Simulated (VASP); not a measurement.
Here is a VASP 6.6.1 calculation.

INCAR

```
SYSTEM = Ca3ZrN3
ALGO = Normal
EDIFF = 1E-7
ENCUT = 520
GGA = PE
ISIF = 2
ISMEAR = 0
LASPH = .TRUE.
LCHARG = .FALSE.
LREAL = .FALSE.
LWAVE = .FALSE.
NBANDS = 38
NELM = 80
PREC = Accurate
SIGMA = 0.15
```

File KPOINTS:

```
k-points
0
G
  3 3 2
  0 0 0
```

POSCAR

```
Ca3ZrN3
1.0
    4.6129674533     -0.0000000029      0.0000000000
   -2.3064837241      3.9949470028      0.0000000000
    0.0000000000      0.0000000000      8.5153356777
Ca Zr N
3 1 3
Direct
    0.0000000000      0.0000000000      0.0000000000
    0.0000000000      0.0000000000      0.5000000000
    0.3333333333      0.6666666667      0.5000000000
    0.3333333333      0.6666666667      0.0000000000
    0.6666666667      0.3333333333      0.5000000000
    0.0000000000      0.0000000000      0.2430492392
    0.0000000000      0.0000000000      0.7569507608
```

Potentials or basis: VASP PAW PBE potentials, release 64 (Ca_sv, Zr_sv, N).

Command:

```console
$ cat potpaw_PBE.64/Ca_sv/POTCAR potpaw_PBE.64/Zr_sv/POTCAR potpaw_PBE.64/N/POTCAR > POTCAR
$ mpirun -np 1 vasp_std > vasp.out
```

(1) What does it give for the pressure?

(2) Predict the largest force.

(3) Predict the band gap on the k mesh.

Answers

(1) 0.2 GPa.

(2) 0.020 eV/Å.

(3) zero (an odd number of electrons rules out a gap without spin polarisation).

Caveat: the k points lie up to 0.52 Å⁻¹ apart, too coarse for converged energies and pressures of a metal; an odd number of electrons without spin polarisation forces a metal; a magnetic or distorted state may lie lower.

Run time: the PBE single point behind this (7 atoms in its input) took 42 s on one MPI rank of AMD EPYC 9R45 (Zen 5). The host was shared with other jobs, which can slow a run.
